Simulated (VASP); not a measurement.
Here is a VASP 6.6.1 calculation.

INCAR

```
PREC = Accurate ; ENCUT = 500
EDIFF = 1E-6 ; ISMEAR = 0
SIGMA = 0.2 ; LREAL = False
LASPH = True ; NELM = 120
ALGO = Normal ; ISIF = 2
LWAVE = False ; LCHARG = False
GGA = PE ; NBANDS = 54
GGA_COMPAT = False
```

File KPOINTS:

```
regular mesh
0
Gamma
  4 4 3
```

Contents of POSCAR:

```
Ti4Ge3
1.0
    4.7190944808      0.0000000000      0.0000000000
    0.0000000000      4.7190944808      0.0000000000
    0.0000000000      0.0000000000      6.8463724072
Ti Ge
4 3
Direct
    0.3193470883      0.3193470883      0.3379459781
    0.6806529117      0.6806529117      0.3379459781
    0.6806529117      0.3193470883      0.6620540219
    0.3193470883      0.6806529117      0.6620540219
    0.0000000000      0.0000000000      0.0000000000
    0.0000000000      0.0000000000      0.5000000000
    0.5000000000      0.5000000000      0.0000000000
```

Potentials or basis: VASP PAW PBE potentials, release 64 (Ti_sv, Ge_d).

Command:

```sh
$ cat potpaw_PBE.64/Ti_sv/POTCAR potpaw_PBE.64/Ge_d/POTCAR > POTCAR
$ mpirun -np 1 vasp_std > vasp.out
```

Problem. What does it give for the pressure?

Solution. 0.3 GPa.

Problem. Predict the band gap on the k mesh.

Solution. Zero (bands 45 and 46 overlap by 0.23 eV).

Problem. What does it give for the largest force?

Solution. 0.009 eV/Å.

Stress tensor (GPa, compression positive):
```
0.16 0.00 0.00
0.00 0.16 0.00
0.00 0.00 0.45
```

Timing: the PBE single point behind this (7 atoms in its input) took 2 min on one MPI rank of Intel Xeon 8481C. The host was shared with other jobs, which can slow a run.
